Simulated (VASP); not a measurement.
# CrNi (R-3m) in VASP: single point with PBE

Aim: the single point of CrNi with PBE.

All numbers are computed with VASP 6.6.1; they aren't measurements. Logs are shortened: lines on timing, memory, paths and dates and some standing lists are left out, and cuts for length are marked.

## (1) The cell of the first run

Symmetry: R-3m, No. 166, trigonal system. The conventional cell has a = 2.489 Å, b = 2.489 Å, c = 12.443 Å, α = 90.00°, β = 90.00°, γ = 120.00°. Cr (site symmetry -3m) has 6 Cr at 2.49 Å and 6 Ni at 2.52 Å within 3.3 Å. Ni (site symmetry -3m) has 6 Ni at 2.49 Å and 6 Cr at 2.52 Å within 3.3 Å.

## (2) Single point, PBE

File INCAR:

```
SYSTEM = CrNi
ALGO     = Normal         ! electronic algorithm
EDIFF    = 1E-6           ! SCF threshold, eV
ENCUT    = 700            ! plane-wave cutoff, eV
GGA      = PE             ! functional
GGA_COMPAT= .False.      
ISIF     = 2              ! what is computed and relaxed
ISMEAR   = 0              ! smearing method
LASPH    = .True.         ! aspherical terms in the spheres
LCHARG   = .False.        ! write CHGCAR
LREAL    = .False.        ! projectors in reciprocal space
LWAVE    = .False.        ! write WAVECAR
NBANDS   = 23             ! bands
NELM     = 120            ! most SCF steps
PREC     = Accurate       ! precision mode
SIGMA    = 0.1            ! smearing width, eV
```

File KPOINTS:

```
k-points
0
Gamma
  6 6 6
  0 0 0
```

File POSCAR:

```
CrNi
1.0
    1.2444927944      0.7185082499      4.1478027932
   -1.2444927944      0.7185082499      4.1478027932
    0.0000000000     -1.4370164998      4.1478027932
Cr Ni
1 1
Direct
    0.6500000000      0.0760000000      0.4530000000
    1.1500000000      0.5760000000      0.9530000000
```

Potentials or basis: VASP PAW PBE potentials, release 64 (Cr_sv, Ni_sv_GW).

Run with:

```console
cat potpaw_PBE.64/Cr_sv/POTCAR potpaw_PBE.64/Ni_sv_GW/POTCAR > POTCAR
mpirun -np 1 vasp_std > vasp.out
```

OUTCAR:

```text
SYSTEM = CrNi
   EDIFF = 1E-6
   ENCUT = 700
   GGA = PE
   ISIF = 2
   ISMEAR = 0
   LASPH = .True.
   LREAL = .False.
   NELM = 120
   PREC = Accurate

 ion  position               nearest neighbor table
   1  0.650  0.076  0.453-   2 2.52   2 2.52   2 2.52   2 2.52   2 2.52   2 2.52
   2  0.150  0.576  0.953-   1 2.52   1 2.52   1 2.52   1 2.52   1 2.52   1 2.52

  LATTYP: Found a trigonal (rhomboedric) cell.
 ALAT       =     4.3896793085
 COS(alpha) =     0.8392506664

  Lattice vectors:

 A1 = (   1.2444927944,   0.7185082499,   4.1478027932)
 A2 = (  -1.2444927944,   0.7185082499,   4.1478027932)
 A3 = (   0.0000000000,  -1.4370164998,   4.1478027932)

Analysis of symmetry for initial positions (statically):
=====================================================================
 Subroutine PRICEL returns:
 Original cell was already a primitive cell.

 Routine SETGRP: Setting up the symmetry group for a
 trigonal (rhombohedral) supercell.

 Subroutine GETGRP returns: Found 12 space group operations
 (whereof  1 operations were pure point group operations)
 out of a pool of 12 trial point group operations.

The static configuration has the point symmetry C_1 .
 The point group associated with its full space group is D_3d.

Analysis of symmetry for dynamics (positions and initial velocities):
=====================================================================
 Subroutine PRICEL returns:
 Original cell was already a primitive cell.

 Routine SETGRP: Setting up the symmetry group for a
 trigonal (rhombohedral) supercell.

 Subroutine GETGRP returns: Found 12 space group operations
 (whereof  1 operations were pure point group operations)
 out of a pool of 12 trial point group operations.

The dynamic configuration has the point symmetry C_1 .
 The point group associated with its full space group is D_3d.

 Subroutine INISYM returns: Found 12 space group operations
 (whereof  1 operations are pure point group operations),
 and found     1 'primitive' translations

----------------------------------------------------------------------------------------

                                     Primitive cell

  volume of cell :      22.2533

  direct lattice vectors                    reciprocal lattice vectors
     1.244492794  0.718508250  4.147802793     0.401770104  0.231962078  0.080363834
    -1.244492794  0.718508250  4.147802793    -0.401770104  0.231962078  0.080363834
     0.000000000 -1.437016500  4.147802793     0.000000000 -0.463924156  0.080363834

  length of vectors
     4.389679309  4.389679309  4.389679309     0.470833270  0.470833270  0.470833270

  position of ions in fractional coordinates (direct lattice)
     0.650000000  0.076000000  0.453000000
     0.150000000  0.576000000  0.953000000

  ion indices of the primitive-cell ions
   primitive index   ion index
                 1           1
                 2           2

----------------------------------------------------------------------------------------

 KPOINTS: k-points

Automatic generation of k-mesh.
 Grid dimensions read from file:
 generate k-points for:    6    6    6

 Generating k-lattice:

  Cartesian coordinates                     Fractional coordinates (reciprocal lattice)
     0.066961684  0.038660346  0.013393972     0.166666667  0.000000000  0.000000000
    -0.066961684  0.038660346  0.013393972     0.000000000  0.166666667  0.000000000
     0.000000000 -0.077320693  0.013393972     0.000000000  0.000000000  0.166666667

  Length of vectors
     0.078472212  0.078472212  0.078472212

  Shift w.r.t. Gamma in fractional coordinates (k-lattice)
     0.000000000  0.000000000  0.000000000

 Subroutine IBZKPT returns following result:
 ===========================================

 Found     32 irreducible k-points:

 Following reciprocal coordinates:
            Coordinates               Weight
  0.000000  0.000000  0.000000      1.000000
  0.166667  0.000000 -0.000000      6.000000
  0.333333  0.000000 -0.000000      6.000000
  0.500000  0.000000 -0.000000      3.000000
  0.166667  0.166667 -0.000000      6.000000
  0.333333  0.166667 -0.000000     12.000000
[... 16 lines left out ...]
  0.500000  0.500000  0.166667      6.000000
 -0.333333  0.500000  0.166667     12.000000
 [... further k-points ...]
   k-points           NKPTS =     32   k-points in BZ     NKDIM =     32   number of bands    NBANDS=     23
   number of dos      NEDOS =    301   number of ions     NIONS =      2
   total plane-waves  NPLWV =  64000
   dimension x,y,z NGX =    40 NGY =   40 NGZ =   40
   dimension x,y,z NGXF=    80 NGYF=   80 NGZF=   80
   ions per type =               1   1
   NGX,Y,Z   is equivalent  to a cutoff of  15.15, 15.15, 15.15 a.u.
   NGXF,Y,Z  is equivalent  to a cutoff of  30.30, 30.30, 30.30 a.u.
 SYSTEM =  CrNi
   PREC   = accura    normal or accurate (medium, high low for compatibility)
   ISTART =      0    job   : 0-new  1-cont  2-samecut
   ICHARG =      2    charge: 1-file 2-atom 10-const
   ISPIN  =      1    spin polarized calculation?
   LNONCOLLINEAR =      F non collinear calculations
   LSORBIT =      F    spin-orbit coupling
   LASPH  =      T    aspherical Exc in radial PAW
   ENCUT  =  700.0 eV  51.45 Ry    7.17 a.u.   9.47  9.47  9.47*2*pi/ulx,y,z
   NELM   =    120;   NELMIN=  2; NELMDL= -5     # of ELM steps
   EDIFF  = 0.1E-05   stopping-criterion for ELM
   LREAL  =      F    real-space projection
   EDIFFG = 0.1E-04   stopping-criterion for IOM
   NSW    =      0    number of steps for IOM
   IBRION =     -1    ionic relax: 0-MD 1-quasi-New 2-CG
   NFREE  =      0    steps in history (QN), initial steepest desc. (CG)
   ISIF   =      2    stress and relaxation
   ISYM   =      2    0-nonsym 1-usesym 2-fastsym
   POTIM  = 0.5000    time-step for ionic-motion
   TEBEG  =    0.0;   TEEND  =   0.0 temperature during run
   PSTRESS=    0.0 pullay stress
   NELECT =      32.0000    total number of electrons
   NUPDOWN=      -1.0000    fix difference up-down
   EMIN   =  10.00;   EMAX   =-10.00  energy-range for DOS
   EFERMI =   0.00;   METHOD = LEGACY
   ISMEAR =     0;   SIGMA  =   0.10  broadening in eV -4-tet -1-fermi 0-gaus
   EFERMI_NEDOS =   21; number of points for ismear=-14 and -15
   IALGO  =     38    algorithm
   IMIX   =      4    mixing-type and parameters
     AMIX     =   0.40;   BMIX     =  1.00
     AMIX_MAG =   1.60;   BMIX_MAG =  1.00
  volume/ion in A,a.u.               =      11.13        75.09
  Fermi-wavevector in a.u.,A,eV,Ry     =   1.847823  3.491879 46.456401  3.414449
  Thomas-Fermi vector in A             =   2.898572
   LORBIT       =      0    0 simple, 1 ext, 2 COOP (PROOUT), +10 PAW based schemes
   GGA     = PE    functional components
   LHFCALC =     F    Hartree Fock is set to
   AEXX    =    0.0000 exact exchange contribution
   IVDW    =     0    specifies the selected vdW correction
   LEPSILON=     F    determine dielectric tensor
   LRPA    =     F    only Hartree local field effects (RPA)
 non-spin polarized calculation
 Gauss-broadening in eV      SIGMA  =   0.10
  energy-cutoff  :      700.00
  volume of cell :       22.25
 maximum number of plane-waves:       954
 NGX is ok and might be reduce to    40
   NGX = 19   NGY = 19   NGZ = 19

 number of electron      32.0000003 magnetization

 Free energy of the ion-electron system (eV)
  ---------------------------------------------------
  ext. energy  EPLUGINS =         0.00000000
  ---------------------------------------------------
  free energy    TOTEN  =       -15.74438953 eV

  energy without entropy =      -15.73101463  energy(sigma->0) =      -15.73770208

 E-fermi :  11.2048     XC(G=0): -13.8545

 val. band max:       11.1970504965   @ k =   0.5000   0.5000  -0.0000
 cond. band min:      11.2767790933   @ k =   0.5000   0.3333   0.1667
 fundamental gap:      0.0797285968
 Fermi energy:        11.2047854638

 k-point     1 :       0.0000    0.0000    0.0000
  band No.  band energies     occupation
      1     -92.3516      2.00000
      2     -60.5609      2.00000
      3     -52.9060      2.00000
      4     -52.5585      2.00000
      5     -52.5585      2.00000
      6     -32.0014      2.00000
[... 15 lines left out ...]
     22      31.3566      0.00000
     23      32.8259      0.00000

 k-point     2 :       0.1667    0.0000   -0.0000
  band No.  band energies     occupation
      1     -92.3462      2.00000
      2     -60.5214      2.00000
      3     -52.9004      2.00000
      4     -52.6005      2.00000
      5     -52.5689      2.00000
      6     -31.9700      2.00000
[... 15 lines left out ...]
     22      28.2909      0.00000
     23      31.2895      0.00000

 k-point     3 :       0.3333    0.0000   -0.0000
  band No.  band energies     occupation
      1     -92.3350      2.00000
      2     -60.4416      2.00000
      3     -52.8890      2.00000
      4     -52.6837      2.00000
      5     -52.5896      2.00000
      6     -31.9745      2.00000
[... 15 lines left out ...]
     22      22.7125      0.00000
     23      26.0957      0.00000

 k-point     4 :       0.5000    0.0000   -0.0000
  band No.  band energies     occupation
      1     -92.3296      2.00000
      2     -60.4013      2.00000
      3     -52.8834      2.00000
      4     -52.7253      2.00000
      5     -52.5999      2.00000
      6     -32.1779      2.00000
[... 15 lines left out ...]
     22      21.8068      0.00000
     23      25.4985      0.00000

 k-point     5 :       0.1667    0.1667   -0.0000
  band No.  band energies     occupation
      1     -92.3462      2.00000
      2     -60.5215      2.00000
      3     -52.9003      2.00000
      4     -52.6005      2.00000
      5     -52.5689      2.00000
      6     -31.9703      2.00000
[... 15 lines left out ...]
     22      28.8734      0.00000
     23      30.3090      0.00000

 k-point     6 :       0.3333    0.1667   -0.0000
  band No.  band energies     occupation
      1     -92.3379      2.00000
      2     -60.4617      2.00000
      3     -52.8919      2.00000
      4     -52.6553      2.00000
      5     -52.5923      2.00000
      6     -31.9227      2.00000
[... 15 lines left out ...]
     22      24.9991      0.00000
     23      26.1868      0.00000

 k-point     7 :       0.5000    0.1667   -0.0000
  band No.  band energies     occupation
      1     -92.3295      2.00000
      2     -60.4013      2.00000
      3     -52.8835      2.00000
      4     -52.7042      2.00000
      5     -52.6213      2.00000
      6     -32.0716      2.00000
[... 353 lines left out ...]
     22      24.9582      0.00000
     23      25.7387      0.00000

 k-point    21 :      -0.3333    0.3333    0.1667
  band No.  band energies     occupation
      1     -92.3295      2.00000
      2     -60.4012      2.00000
      3     -52.8834      2.00000
      4     -52.7044      2.00000
      5     -52.6212      2.00000
      6     -32.0707      2.00000
[... 15 lines left out ...]
     22      23.4363      0.00000
     23      25.8272      0.00000

 k-point    22 :      -0.1667    0.3333    0.1667
  band No.  band energies     occupation
      1     -92.3295      2.00000
      2     -60.4011      2.00000
      3     -52.8838      2.00000
      4     -52.7043      2.00000
      5     -52.6213      2.00000
      6     -32.0711      2.00000
[... 15 lines left out ...]
     22      22.3650      0.00000
     23      22.7292      0.00000

 k-point    23 :       0.5000    0.5000    0.1667
  band No.  band energies     occupation
      1     -92.3349      2.00000
      2     -60.4416      2.00000
      3     -52.8887      2.00000
      4     -52.6842      2.00000
      5     -52.5896      2.00000
      6     -31.9729      2.00000
[... 15 lines left out ...]
     22      25.5717      0.00000
     23      26.0582      0.00000

 k-point    24 :      -0.3333    0.5000    0.1667
  band No.  band energies     occupation
      1     -92.3294      2.00000
      2     -60.4011      2.00000
      3     -52.8835      2.00000
      4     -52.7046      2.00000
      5     -52.6212      2.00000
      6     -32.0701      2.00000
[... 15 lines left out ...]
     22      22.7385      0.00000
     23      24.4993      0.00000

 [... further k-points ...]
[... 5 lines left out ...]
  --------------------------------------------------------------------------------------
  -------------------------------------------------------------------------------------
  Total       -0.1468475     -0.1468475      0.4621146     -0.0000000     -0.0000000      0.0000000
  in kB      -10.5726422    -10.5726422     33.2710730     -0.0000000     -0.0000000      0.0000000
  external PRESSURE =       4.0419295 kB  Pullay stress =       0.0000000 kB

 VOLUME and BASIS-vectors are now :
 -----------------------------------------------------------------------------
  energy-cutoff  :      700.00
  volume of cell :       22.25
      direct lattice vectors                 reciprocal lattice vectors
     1.244492794  0.718508250  4.147802793     0.401770104  0.231962078  0.080363834
    -1.244492794  0.718508250  4.147802793    -0.401770104  0.231962078  0.080363834
     0.000000000 -1.437016500  4.147802793     0.000000000 -0.463924156  0.080363834

 POSITION                                       TOTAL-FORCE (eV/Angst)
 -----------------------------------------------------------------------------------
      0.71434     -0.12933      4.89026         0.000000      0.000000      0.000000
     -0.53015     -0.84784      6.96416         0.000000     -0.000000     -0.000000
 -----------------------------------------------------------------------------------
    total drift:                                0.000002      0.000004     -0.000077

  FREE ENERGIE OF THE ION-ELECTRON SYSTEM (eV)
  ---------------------------------------------------
  free  energy   TOTEN  =       -15.7443895345 eV

  energy  without entropy=      -15.7310146305  energy(sigma->0) =      -15.73770208
```

Wall time 97 s (1 thread of Intel Xeon Platinum 8375C at 2.90GHz (Ice Lake), shared host); peak memory 0.26 GiB.

What came out:

| Property | Result |
| --- | --- |
| Free energy | -15.7444 eV |
| Pressure | 0.4 GPa |
| Band gap on the k mesh | zero (bands 16 and 17 overlap by 0.94 eV) |

Stress tensor (GPa, compression positive):
```
-1.06  0.00  0.00
 0.00 -1.06  0.00
 0.00  0.00  3.33
```

Caveat: the k points lie up to 0.49 Å⁻¹ apart, too coarse for converged energies and pressures of a metal; the run has no spin polarisation.

The gap in the log of VASP goes by the Fermi energy; the results here count the filled bands.